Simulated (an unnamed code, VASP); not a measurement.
# Zr2O in VASP and in the unnamed code

POSCAR

```
Zr2O
1.0
    4.6518961856      0.0000000000      0.0000000000
    0.0000000000      4.6518961856      0.0000000000
    0.0000000000      0.0000000000      4.6518961856
Zr O
4 2
Direct
    0.2500000000      0.2500000000      0.7500000000
    0.7500000000      0.2500000000      0.2500000000
    0.2500000000      0.7500000000      0.2500000000
    0.7500000000      0.7500000000      0.7500000000
    0.0000000000      0.0000000000      0.0000000000
    0.5000000000      0.5000000000      0.5000000000
```

INCAR.step1

```
SYSTEM = Zr2O
PREC = Accurate
ENCUT = 520
ISMEAR = 0
SIGMA = 0.15
LREAL = .False.
LASPH = .True.
NELM = 80
NBANDS = 39
GGA = PE
ALGO = Normal
EDIFF = 1E-4
LWAVE = .True.
LCHARG = .False.
```

The input INCAR.step2:

```
SYSTEM = Zr2O
PREC = Accurate
ENCUT = 520
EDIFF = 1E-6
ISMEAR = 0
SIGMA = 0.15
LREAL = .False.
LASPH = .True.
NELM = 80
ALGO = Normal
ISIF = 2
LWAVE = .False.
LCHARG = .False.
METAGGA = R2SCAN
LMIXTAU = .True.
NBANDS = 39
ISTART = 1
```

Contents of KPOINTS:

```
Automatic mesh
0
Gamma
  10 10 10
  0 0 0
```

Input for the unnamed code:

```yaml
crystal:
  lattice:
    - [4.6518961856, 0.0, 0.0]
    - [0.0, 4.6518961856, 0.0]
    - [0.0, 0.0, 4.6518961856]
  atoms:
    - { symbol: Zr, position: [0.25, 0.25, 0.75] }
    - { symbol: Zr, position: [0.75, 0.25, 0.25] }
    - { symbol: Zr, position: [0.25, 0.75, 0.25] }
    - { symbol: Zr, position: [0.75, 0.75, 0.75] }
    - { symbol: O, position: [0.0, 0.0, 0.0] }
    - { symbol: O, position: [0.5, 0.5, 0.5] }
basis:
  ecutwfc: 500
kpoints:
  mp_grid: { grid: [10, 10, 10] }
hamiltonian:
  xc: r2scan
scf:
  occupations: { method: gaussian, width: 0.15 }
output:
  forces: true
  stress: true
  eigenvalues: true
```

Change from the starting cell: strain -0.040 along x and y, -0.040 along z, atoms carried along.

Alike in both runs: task single point; functional r2SCAN; k mesh 10 × 10 × 10; occupations gaussian, width 0.15 eV; no spin polarisation.

|  | VASP | unnamed code |
| --- | --- | --- |
| version | VASP 6.6.1 | unnamed code |
| potentials or method | VASP PAW PBE potentials, release 64 (Zr_sv, O) | scalar-relativistic, plane waves, PAW |
| plane-wave cutoff (eV) | 520 | 500 |
| valence electrons in the cell | 60 | 60 |

The unnamed code gave:

* gap on the k mesh at the Fermi level (eV): none
* pressure (GPa): 21.4

Q: Estimate VASP's values.

A: gap on the k mesh at the Fermi level (eV): none; pressure (GPa): 21.8.

VASP's potentials were made for PBE, not for r2SCAN. A gap of «none» marks a metal or a gap that the smearing closes. With one functional, cell and mesh, what is left measures potentials, basis and numerics.

Time and hardware:

- unnamed code: 8.2 s of wall time on 2 threads of an Intel Xeon 6975P-C (Granite Rapids), started by `dft run input.yaml --threads 2 --pin off --max-ram 5120MiB --backend cpu --events-out ev --progress --plain --runs-dir out`.

Each time is that of a single run on a shared host, so it is rough. A run may also have computed things that aren't shown. The unnamed code was a development build. These times show the scale of the cost.
